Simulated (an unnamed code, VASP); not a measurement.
# Al2BN3: VASP beside the unnamed code

File INCAR:

```
SYSTEM = Al2BN3
PREC = Accurate
ENCUT = 600
EDIFF = 1E-7
ISMEAR = 0
SIGMA = 0.02
LREAL = .FALSE.
LASPH = .TRUE.
NELM = 60
ALGO = Normal
ISIF = 3
LWAVE = .FALSE.
LCHARG = .FALSE.
GGA = PE
IBRION = 2
NSW = 100
EDIFFG = -0.01
```

KPOINTS

```
regular mesh
0
G
  12 12 12
  0 0 0
```

File POSCAR:

```
Al2BN3
1.0
   -1.4541421029      1.4541421029      6.3808801067
    1.4541421029     -1.4541421029      6.3808801067
    1.4541421029      1.4541421029     -6.3808801067
Al B N
2 1 3
Direct
    0.6587987448      0.6587987448      0.0000000000
    0.3412012552      0.3412012552      0.0000000000
    0.0000000000      0.0000000000      0.0000000000
    0.4329598636      0.9329598636      0.5000000000
    0.0670401364      0.5670401364      0.5000000000
    0.7500000000      0.2500000000      0.5000000000
```

Input for the unnamed code:

```yaml
crystal:
  lattice:
    - [-1.4541421029, 1.4541421029, 6.3808801067]
    - [1.4541421029, -1.4541421029, 6.3808801067]
    - [1.4541421029, 1.4541421029, -6.3808801067]
  atoms:
    - { symbol: Al, position: [0.6587987448, 0.6587987448, 0.0] }
    - { symbol: Al, position: [0.3412012552, 0.3412012552, 0.0] }
    - { symbol: B, position: [0.0, 0.0, 0.0] }
    - { symbol: "N", position: [0.4329598636, 0.9329598636, 0.5] }
    - { symbol: "N", position: [0.0670401364, 0.5670401364, 0.5] }
    - { symbol: "N", position: [0.75, 0.25, 0.5] }
basis:
  ecutwfc: 420
kpoints:
  mp_grid: { grid: [12, 12, 12] }
hamiltonian:
  xc: pbe
scf:
  occupations: { method: gaussian, width: 0.02 }
output:
  forces: true
  stress: true
  eigenvalues: true
  write_density: true
  write_potential: true
  elf: true
  volumetric_format: npy
relax:
  adjacent_minimum: "off"
  f_tol: 0.01
  max_steps: 80
  cell: { stress_tol: 0.05 }
```

Alike in both runs: task relaxation of cell and atoms; functional PBE; k mesh 12 × 12 × 12; occupations gaussian, width 0.02 eV; no spin polarisation.

|  | VASP | unnamed code |
| --- | --- | --- |
| version | VASP 6.6.1 | unnamed code |
| potentials or method | VASP PAW PBE potentials, release 64 (Al, B, N) | scalar-relativistic, plane waves, PAW |
| plane-wave cutoff (eV) | 600 | 420 |
| valence electrons in the cell | 24 | 24 |

VASP gave:

* gap on the k mesh at the Fermi level, each at its own relaxed structure (eV): 2.99
* relaxed volume (Å³/atom): 8.98
* relaxed length of the cell vector where the two differ most in proportion (Å): 6.700

**Question.** Which values does the unnamed code return?

**Answer.** gap on the k mesh at the Fermi level, each at its own relaxed structure (eV): 2.99; relaxed volume (Å³/atom): 9.00; relaxed length of the cell vector where the two differ most in proportion (Å): 6.704.

Run times:

- unnamed code: 21 s of wall time on 1 thread of an Intel Xeon 6975P-C (Granite Rapids), started by `dft run input.yaml --threads 1 --pin off --max-ram 2560MiB --backend cpu --events-out ev --progress --plain --runs-dir out`.

Each time is that of a single run on a host shared with other jobs, which can slow it. The unnamed code's time covers its whole relaxation, of 2 steps. The unnamed code was a development build. These times show the scale of the cost.
